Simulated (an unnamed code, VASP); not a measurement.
## Pt in VASP and in the unnamed code

Contents of INCAR:

```
SYSTEM = Pt
ALGO = Fast
EDIFF = 1E-6
EDIFFG = -0.01
ENCUT = 600
GGA = PE
IBRION = 2
ISIF = 3
ISMEAR = 1
LASPH = .True.
LCHARG = .False.
LREAL = .False.
LWAVE = .False.
NELM = 80
NSW = 80
PREC = Accurate
SIGMA = 0.1
```

Contents of KPOINTS:

```
k-points
0
Gamma
  18 18 8
  0 0 0
```

File POSCAR:

```
Pt
1.0
    2.7746870094      0.0000000000      0.0000000000
   -1.3873435047      2.4029494377      0.0000000000
    0.0000000000      0.0000000000      6.7965673689
Pt
3
Direct
    0.0000000000      0.0000000000      0.0000000000
    0.3333333333      0.6666666667      0.3333333333
    0.6666666667      0.3333333333      0.6666666667
```

Input for the unnamed code:

```yaml
crystal:
  lattice:
    - [2.7746870094, 0.0, 0.0]
    - [-1.3873435047, 2.4029494377, 0.0]
    - [0.0, 0.0, 6.7965673689]
  atoms:
    - { symbol: Pt, position: [0.0, 0.0, 0.0] }
    - { symbol: Pt, position: [0.3333333333, 0.6666666667, 0.3333333333] }
    - { symbol: Pt, position: [0.6666666667, 0.3333333333, 0.6666666667] }
scf:
  occupations: { method: methfessel_paxton, width: 0.1 }
output:
  forces: true
  stress: true
  eigenvalues: true
  write_density: true
  write_potential: true
  elf: true
  volumetric_format: npy
hamiltonian:
  xc: pbe
kpoints:
  mp_grid: { grid: [18, 18, 8] }
relax:
  f_tol: 0.01
  adjacent_minimum: "off"
  cell: { stress_tol: 0.03 }
```

Alike in both runs: task relaxation of cell and atoms; functional PBE; k mesh 18 × 18 × 8; occupations methfessel-paxton of order 1, width 0.1 eV; no spin polarisation.

|  | VASP | unnamed code |
| --- | --- | --- |
| version | VASP 6.6.1 | unnamed code |
| potentials or method | VASP PAW PBE potentials, release 64 (Pt) | scalar-relativistic, plane waves, PAW |
| plane-wave cutoff (eV) | 600 | 420 |
| valence electrons in the cell | 30 | 54 |

VASP gave:

| Property | Result |
| --- | --- |
| gap on the k mesh at the Fermi level, each at its own relaxed structure (eV) | none |
| relaxed volume (Å³/atom) | 15.61 |
| relaxed length of the cell vector where the two differ most in proportion (Å) | 6.872 |

Question: Which values does the unnamed code return?

Answer: gap on the k mesh at the Fermi level, each at its own relaxed structure (eV): none; relaxed volume (Å³/atom): 15.64; relaxed length of the cell vector where the two differ most in proportion (Å): 6.879.

A gap of «none» marks a metal or a gap that the smearing closes. VASP's potentials hold 30 valence electrons a cell and the unnamed code's 54, so a difference there can come from the potentials and not from the codes.

Spin-orbit coupling is off throughout.

Time and hardware:

|  | VASP | unnamed code |
| --- | --- | --- |
| wall time | not given | 32 s |
| run on | 1 core | 4 threads |
| processor | AMD EPYC 9R45 (Zen 5) | Arm Neoverse V2 |
| launch command | `mpirun -np 1 vasp_std > vasp.out` | `dft run input.yaml --threads 4 --pin off --max-ram 10240MiB --backend cpu --events-out ev --progress --plain --runs-dir out` |

Each time is that of a single run on a host shared with other jobs, which can slow it. The unnamed code's time covers its whole relaxation, of 6 steps. The unnamed code was a development build. These times show the scale of the cost.
